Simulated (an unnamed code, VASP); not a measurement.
Two plane-wave programs on LaH

```
CELL_PARAMETERS angstrom
-1.86401 1.86401 2.63522
1.86401 -1.86401 2.63522
1.86401 1.86401 -2.63522
ATOMIC_POSITIONS crystal
La 0.00000 0.00000 0.00000
H 0.50000 0.50000 0.00000
```

Alike in both runs: functional PBE; k mesh 7 × 7 × 7; occupations gaussian, width 0.2 eV; no spin polarisation.

The unnamed code relaxed the structure, and its values are those at the end. VASP's run is a single point on that final structure, the one shown.

```csv
,VASP,unnamed code
version,VASP 6.6.1,unnamed code
potentials or method,"VASP PAW PBE potentials, release 64 (La, H)","scalar-relativistic, plane waves, PAW"
plane-wave cutoff (eV),520,420
valence electrons in the cell,12,12
```

The unnamed code gave:

| Quantity | Value |
| --- | --- |
| gap on the k mesh at the Fermi level (eV) | none |
| pressure (GPa) | 0.0 |

Question: Estimate VASP's values.

Answer: gap on the k mesh at the Fermi level (eV): none; pressure (GPa): -0.1.

A gap of «none» marks a metal or a gap that the smearing closes. With one functional, cell and mesh, what is left measures potentials, basis and numerics.

Spin-orbit coupling is off throughout.

How long it took:

- unnamed code: 7.3 s of wall time on 1 thread of an Arm Neoverse V1, started by `dft run input.yaml --threads 1 --pin off --max-ram 2560MiB --backend cpu --events-out ev --progress --plain --runs-dir out`.

Each time is that of a single run on a shared host, so it is rough. The unnamed code's time covers its whole relaxation, of 5 steps. The unnamed code was a development build. These times show the scale of the cost.
